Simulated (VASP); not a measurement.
# Ti3Ag (Pm-3m) in VASP: single point with LDA

Aim: the single point of Ti3Ag with LDA.

Everything below comes from runs of VASP 6.6.1. Logs are shortened: lines on timing, memory, paths and dates and some standing lists are left out, and cuts for length are marked.

## (1) The cell of the first run

It takes space group Pm-3m (No. 221, cubic). Conventional cell: a = 4.099 Å, b = 4.099 Å, c = 4.099 Å, α = 90.00°, β = 90.00°, γ = 90.00°. Within 3.8 Å of Ti (site symmetry 4/mmm) lie 8 Ti at 2.90 Å and 4 Ag at 2.90 Å. Within 3.8 Å of Ag (site symmetry m-3m) lie 12 Ti at 2.90 Å.

## (2) Single point, LDA

File INCAR:

```
PREC = Accurate ; ENCUT = 500
EDIFF = 1E-6 ; ISMEAR = -1
SIGMA = 0.01 ; LREAL = False
LASPH = True ; NELM = 120
ALGO = Normal ; ISIF = 2
LWAVE = False ; LCHARG = False
NBANDS = 32 ; GGA_COMPAT = False
```

File KPOINTS:

```
Automatic mesh
0
Gamma
  6 6 6
```

File POSCAR:

```
Ti3Ag
1.0
    4.0988070000      0.0000000000      0.0000000000
    0.0000000000      4.0988070000      0.0000000000
    0.0000000000      0.0000000000      4.0988070000
Ti Ag
3 1
Direct
    0.5000000000      0.5000000000      0.0000000000
    0.5000000000      0.0000000000      0.5000000000
    0.0000000000      0.5000000000      0.5000000000
    0.0000000000      0.0000000000      0.0000000000
```

Potentials or basis: VASP PAW LDA potentials, release 64 (Ti_sv, Ag).

Command:

```sh
> cat potpaw_LDA.64/Ti_sv/POTCAR potpaw_LDA.64/Ag/POTCAR > POTCAR
> mpirun -np 1 vasp_std > vasp.out
```

OUTCAR:

```text
PREC = Accurate
   ENCUT = 500
   EDIFF = 1E-6
   ISMEAR = -1
   LREAL = False
   LASPH = True
   NELM = 120
   ISIF = 2

 ion  position               nearest neighbor table
   1  0.500  0.500  0.000-   2 2.90   3 2.90   4 2.90   2 2.90   3 2.90   2 2.90   4 2.90   2 2.90
                             3 2.90   4 2.90   3 2.90   4 2.90
   2  0.500  0.000  0.500-   1 2.90   3 2.90   4 2.90   1 2.90   4 2.90   1 2.90   3 2.90   1 2.90
                             3 2.90   4 2.90   4 2.90   3 2.90
   3  0.000  0.500  0.500-   1 2.90   2 2.90   4 2.90   1 2.90   4 2.90   2 2.90   4 2.90   4 2.90
                             1 2.90   2 2.90   1 2.90   2 2.90
   4  0.000  0.000  0.000-   1 2.90   2 2.90   3 2.90   2 2.90   3 2.90   1 2.90   3 2.90   3 2.90
                             1 2.90   2 2.90   2 2.90   1 2.90

  LATTYP: Found a simple cubic cell.
 ALAT       =     4.0988070000

  Lattice vectors:

 A1 = (   4.0988070000,   0.0000000000,   0.0000000000)
 A2 = (   0.0000000000,   4.0988070000,   0.0000000000)
 A3 = (   0.0000000000,   0.0000000000,   4.0988070000)

Analysis of symmetry for initial positions (statically):
=====================================================================
 Subroutine PRICEL returns:
 Original cell was already a primitive cell.

 Routine SETGRP: Setting up the symmetry group for a
 simple cubic supercell.

 Subroutine GETGRP returns: Found 48 space group operations
 (whereof 48 operations were pure point group operations)
 out of a pool of 48 trial point group operations.

The static configuration has the point symmetry O_h .

Analysis of symmetry for dynamics (positions and initial velocities):
=====================================================================
 Subroutine PRICEL returns:
 Original cell was already a primitive cell.

 Routine SETGRP: Setting up the symmetry group for a
 simple cubic supercell.

 Subroutine GETGRP returns: Found 48 space group operations
 (whereof 48 operations were pure point group operations)
 out of a pool of 48 trial point group operations.

The dynamic configuration has the point symmetry O_h .

 Subroutine INISYM returns: Found 48 space group operations
 (whereof 48 operations are pure point group operations),
 and found     1 'primitive' translations

----------------------------------------------------------------------------------------

                                     Primitive cell

  volume of cell :      68.8609

  direct lattice vectors                    reciprocal lattice vectors
     4.098807000  0.000000000  0.000000000     0.243973429  0.000000000  0.000000000
     0.000000000  4.098807000  0.000000000     0.000000000  0.243973429  0.000000000
     0.000000000  0.000000000  4.098807000     0.000000000  0.000000000  0.243973429

  length of vectors
     4.098807000  4.098807000  4.098807000     0.243973429  0.243973429  0.243973429

  position of ions in fractional coordinates (direct lattice)
     0.500000000  0.500000000  0.000000000
     0.500000000  0.000000000  0.500000000
     0.000000000  0.500000000  0.500000000
     0.000000000  0.000000000  0.000000000

  ion indices of the primitive-cell ions
   primitive index   ion index
                 1           1
                 2           2
                 3           3
                 4           4

----------------------------------------------------------------------------------------

 KPOINTS: Automatic mesh

Automatic generation of k-mesh.
 Grid dimensions read from file:
 generate k-points for:    6    6    6

 Generating k-lattice:

  Cartesian coordinates                     Fractional coordinates (reciprocal lattice)
     0.040662238  0.000000000  0.000000000     0.166666667  0.000000000  0.000000000
     0.000000000  0.040662238  0.000000000     0.000000000  0.166666667  0.000000000
     0.000000000  0.000000000  0.040662238     0.000000000  0.000000000  0.166666667

  Length of vectors
     0.040662238  0.040662238  0.040662238

  Shift w.r.t. Gamma in fractional coordinates (k-lattice)
     0.000000000  0.000000000  0.000000000

 Subroutine IBZKPT returns following result:
 ===========================================

 Found     20 irreducible k-points:

 Following reciprocal coordinates:
            Coordinates               Weight
  0.000000  0.000000  0.000000      1.000000
  0.166667  0.000000  0.000000      6.000000
  0.333333  0.000000  0.000000      6.000000
  0.500000  0.000000  0.000000      3.000000
  0.166667  0.166667  0.000000     12.000000
  0.333333  0.166667  0.000000     24.000000
[... 12 lines left out ...]
  0.500000  0.500000  0.333333      6.000000
  0.500000  0.500000  0.500000      1.000000
   k-points           NKPTS =     20   k-points in BZ     NKDIM =     20   number of bands    NBANDS=     32
   number of dos      NEDOS =    301   number of ions     NIONS =      4
   total plane-waves  NPLWV =  27000
   dimension x,y,z NGX =    30 NGY =   30 NGZ =   30
   dimension x,y,z NGXF=    60 NGYF=   60 NGZF=   60
   ions per type =               3   1
   NGX,Y,Z   is equivalent  to a cutoff of  12.17, 12.17, 12.17 a.u.
   NGXF,Y,Z  is equivalent  to a cutoff of  24.34, 24.34, 24.34 a.u.
 SYSTEM =  unknown system
   PREC   = accura    normal or accurate (medium, high low for compatibility)
   ISTART =      0    job   : 0-new  1-cont  2-samecut
   ICHARG =      2    charge: 1-file 2-atom 10-const
   ISPIN  =      1    spin polarized calculation?
   LNONCOLLINEAR =      F non collinear calculations
   LSORBIT =      F    spin-orbit coupling
   LASPH  =      T    aspherical Exc in radial PAW
   ENCUT  =  500.0 eV  36.75 Ry    6.06 a.u.   7.47  7.47  7.47*2*pi/ulx,y,z
   NELM   =    120;   NELMIN=  2; NELMDL= -5     # of ELM steps
   EDIFF  = 0.1E-05   stopping-criterion for ELM
   LREAL  =      F    real-space projection
   EDIFFG = 0.1E-04   stopping-criterion for IOM
   NSW    =      0    number of steps for IOM
   IBRION =     -1    ionic relax: 0-MD 1-quasi-New 2-CG
   NFREE  =      0    steps in history (QN), initial steepest desc. (CG)
   ISIF   =      2    stress and relaxation
   ISYM   =      2    0-nonsym 1-usesym 2-fastsym
   POTIM  = 0.5000    time-step for ionic-motion
   TEBEG  =    0.0;   TEEND  =   0.0 temperature during run
   PSTRESS=    0.0 pullay stress
   NELECT =      47.0000    total number of electrons
   NUPDOWN=      -1.0000    fix difference up-down
   EMIN   =  10.00;   EMAX   =-10.00  energy-range for DOS
   EFERMI =   0.00;   METHOD = LEGACY
   ISMEAR =    -1;   SIGMA  =   0.01  broadening in eV -4-tet -1-fermi 0-gaus
   EFERMI_NEDOS =   21; number of points for ismear=-14 and -15
   IALGO  =     38    algorithm
   IMIX   =      4    mixing-type and parameters
     AMIX     =   0.40;   BMIX     =  1.00
     AMIX_MAG =   1.60;   BMIX_MAG =  1.00
  volume/ion in A,a.u.               =      17.22       116.17
  Fermi-wavevector in a.u.,A,eV,Ry     =   1.441396  2.723843 28.267769  2.077622
  Thomas-Fermi vector in A             =   2.560033
   LORBIT       =      0    0 simple, 1 ext, 2 COOP (PROOUT), +10 PAW based schemes
   GGA     = CA    functional components
   LHFCALC =     F    Hartree Fock is set to
   AEXX    =    0.0000 exact exchange contribution
   IVDW    =     0    specifies the selected vdW correction
   LEPSILON=     F    determine dielectric tensor
   LRPA    =     F    only Hartree local field effects (RPA)
 non-spin polarized calculation
  energy-cutoff  :      500.00
  volume of cell :       68.86
 maximum number of plane-waves:      1775
 NGX is ok and might be reduce to    30

 number of electron      47.0000035 magnetization

 Free energy of the ion-electron system (eV)
  ---------------------------------------------------
  ext. energy  EPLUGINS =         0.00000000
  ---------------------------------------------------
  free energy    TOTEN  =       -29.06978411 eV

  energy without entropy =      -29.06777135  energy(sigma->0) =      -29.06877773

 E-fermi :   8.1205     XC(G=0): -12.0074

 val. band max:        8.1132754153   @ k =   0.5000   0.5000   0.3333
 cond. band min:       8.1591427272   @ k =   0.5000   0.5000   0.3333
 fundamental gap:      0.0458673119
 Fermi energy:         8.1204523802

 k-point     1 :       0.0000    0.0000    0.0000
  band No.  band energies     occupation
      1     -47.9249      2.00000
      2     -47.7928      2.00000
      3     -47.7928      2.00000
      4     -24.7216      2.00000
      5     -24.7216      2.00000
      6     -24.7216      2.00000
[... 24 lines left out ...]
     31      11.0739      0.00000
     32      11.0739      0.00000

 k-point     2 :       0.1667    0.0000    0.0000
  band No.  band energies     occupation
      1     -47.9171      2.00000
      2     -47.8006      2.00000
      3     -47.7927      2.00000
      4     -24.7040      2.00000
      5     -24.7040      2.00000
      6     -24.6955      2.00000
[... 24 lines left out ...]
     31      10.8781      0.00000
     32      11.0374      0.00000

 k-point     3 :       0.3333    0.0000    0.0000
  band No.  band energies     occupation
      1     -47.8969      2.00000
      2     -47.8207      2.00000
      3     -47.7925      2.00000
      4     -24.6612      2.00000
      5     -24.6612      2.00000
      6     -24.6258      2.00000
[... 24 lines left out ...]
     31      10.3902      0.00000
     32      10.6367      0.00000

 k-point     4 :       0.5000    0.0000    0.0000
  band No.  band energies     occupation
      1     -47.8806      2.00000
      2     -47.8368      2.00000
      3     -47.7924      2.00000
      4     -24.6318      2.00000
      5     -24.6318      2.00000
      6     -24.5654      2.00000
[... 514 lines left out ...]
     31      10.7420      0.00000
     32      10.7562      0.00000

 k-point    19 :       0.5000    0.5000    0.3333
  band No.  band energies     occupation
      1     -47.8360      2.00000
      2     -47.8359      2.00000
      3     -47.8359      2.00000
      4     -24.7888      2.00000
      5     -24.7229      2.00000
      6     -24.6941      2.00000
[... 24 lines left out ...]
     31      10.6223      0.00000
     32      10.6249      0.00000

 k-point    20 :       0.5000    0.5000    0.5000
  band No.  band energies     occupation
      1     -47.8358      2.00000
      2     -47.8358      2.00000
      3     -47.8358      2.00000
      4     -24.8247      2.00000
      5     -24.7219      2.00000
      6     -24.7219      2.00000
[... 24 lines left out ...]
     31      10.3092      0.00000
     32      10.6784      0.00000

------------------------ aborting loop because EDIFF is reached ----------------------------------------

  FORCE on cell =-STRESS in cart. coord.  units (eV):
  Direction    XX          YY          ZZ          XY          YZ          ZX
  --------------------------------------------------------------------------------------
  -------------------------------------------------------------------------------------
  Total       -4.0866869     -4.0866869     -4.0866869      0.0000000      0.0000000     -0.0000000
  in kB      -95.0844599    -95.0844599    -95.0844599      0.0000000      0.0000000     -0.0000000
  external PRESSURE =     -95.0844599 kB  Pullay stress =       0.0000000 kB

 VOLUME and BASIS-vectors are now :
 -----------------------------------------------------------------------------
  energy-cutoff  :      500.00
  volume of cell :       68.86
      direct lattice vectors                 reciprocal lattice vectors
     4.098807000  0.000000000  0.000000000     0.243973429  0.000000000  0.000000000
     0.000000000  4.098807000  0.000000000     0.000000000  0.243973429  0.000000000
     0.000000000  0.000000000  4.098807000     0.000000000  0.000000000  0.243973429

 POSITION                                       TOTAL-FORCE (eV/Angst)
 -----------------------------------------------------------------------------------
      2.04940      2.04940      0.00000         0.000000      0.000000      0.000000
      2.04940      0.00000      2.04940         0.000000      0.000000      0.000000
      0.00000      2.04940      2.04940         0.000000      0.000000      0.000000
      0.00000      0.00000      0.00000         0.000000      0.000000      0.000000
 -----------------------------------------------------------------------------------
    total drift:                                0.000000      0.000000     -0.000000

  FREE ENERGIE OF THE ION-ELECTRON SYSTEM (eV)
  ---------------------------------------------------
  free  energy   TOTEN  =       -29.0697841106 eV

  energy  without entropy=      -29.0677713526  energy(sigma->0) =      -29.06877773
```

Run time: 55 s. Hardware: 1 thread of Intel Xeon 8481C, shared host; peak memory 0.16 GiB.

What came out:

| Property | Result |
| --- | --- |
| Free energy | -29.0698 eV |
| Pressure | -9.5 GPa |
| Band gap on the k mesh | zero (an odd number of electrons rules out a gap without spin polarisation) |

Levels at points of the mesh, in eV from the Fermi level:
| k point | band 19 | band 20 | band 21 | band 22 | band 23 | band 24 | band 25 | band 26 | band 27 | band 28 |
| --- | --- | --- | --- | --- | --- | --- | --- | --- | --- | --- |
| (0.00, 0.00, 0.00) | -2.78 | -0.52 | -0.52 | -0.52 | -0.07 | -0.07 | 2.26 | 2.26 | 2.26 | 2.50 |
| (0.50, 0.00, 0.00) | -3.77 | -1.62 | -0.60 | -0.59 | -0.59 | 0.81 | 0.81 | 0.83 | 1.06 | 1.63 |
| (0.50, 0.50, 0.00) | -2.33 | -2.33 | -1.12 | -0.66 | -0.32 | -0.08 | -0.08 | 1.06 | 1.06 | 1.58 |
| (0.50, 0.50, 0.50) | -1.04 | -1.04 | -1.04 | 0.25 | 0.25 | 0.25 | 0.68 | 0.68 | 0.68 | 0.85 |

Caveat: the cell stands under tension.

The gap in the log of VASP goes by the Fermi energy; the results here count the filled bands.